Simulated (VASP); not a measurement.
Here is a VASP 6.6.1 calculation.

POSCAR

```
MnS
1.0
    3.9535769233      0.0000000000      0.0000000000
   -1.9767884617      3.4238980514      0.0000000000
    0.0000000000      0.0000000000      6.3425288600
Mn S
2 2
Direct
    0.6666666667      0.3333333333      0.4988446700
    0.3333333333      0.6666666667      0.9988446700
    0.3333333333      0.6666666667      0.6261543000
    0.6666666667      0.3333333333      0.1261543000
```

Contents of INCAR.step1:

```
SYSTEM = MnS
  PREC = Accurate
  ENCUT = 400
  EDIFF = 1E-5
  ISMEAR = -1
  SIGMA = 0.05
  LREAL = .False.
  LASPH = .True.
  NELM = 200
  ALGO = Normal
  ISIF = 2
  LWAVE = .True.
  ISPIN = 2
  MAGMOM = 4 4 0 0
  LORBIT = 11
  LMAXMIX = 4
  NBANDS = 31
  GGA = PE
  GGA_COMPAT = .False.
```

Contents of INCAR.step2:

```
SYSTEM = MnS
  PREC = Accurate
  ENCUT = 400
  EDIFF = 1E-6
  ISMEAR = -1
  SIGMA = 0.05
  LREAL = .False.
  LASPH = .True.
  NELM = 200
  ALGO = Normal
  ISIF = 2
  LWAVE = .False.
  LCHARG = .True.
  ISPIN = 2
  MAGMOM = 4 4 0 0
  LORBIT = 11
  LMAXMIX = 4
  GGA = PE
  LHFCALC = .True.
  AEXX = 0.25
  PRECFOCK = Normal
  LELF = .True.
  LVHAR = .True.
  NBANDS = 31
  ISTART = 1
  GGA_COMPAT = .False.
```

File KPOINTS:

```
Automatic mesh
0
Gamma
  4 4 2
  0 0 0
```

Potentials or basis: VASP PAW PBE potentials, release 64 (Mn_pv, S).

Run with:

```console
$ cat potpaw_PBE.64/Mn_pv/POTCAR potpaw_PBE.64/S/POTCAR > POTCAR
$ cp INCAR.step1 INCAR
$ mpirun -np 1 vasp_std > vasp.out
$ cp INCAR.step2 INCAR
$ mpirun -np 1 vasp_std > vasp.out
```

Task: Estimate the pressure.

Result: 4.3 GPa.

Task: Predict the largest force.

Result: 0.333 eV/Å.

Task: Predict the net moment.

Result: 10.00 μB per cell.

Forces in eV/Å, atoms in the order of the input:
```
Mn   0.000  0.000  0.333
Mn   0.000  0.000  0.333
S    0.000  0.000 -0.333
S    0.000  0.000 -0.333
```

Caveat: the k points lie up to 0.50 Å⁻¹ apart; the PAW data sets were made with another functional, which shifts forces and pressure a little; the run started ferromagnetic, and an antiferromagnetic order may lie lower in energy.

Cost: the PBE0 single point behind this (4 atoms in its input) took 47 min of wall time on one MPI rank of Intel Xeon 8259CL. The host was shared with other jobs.
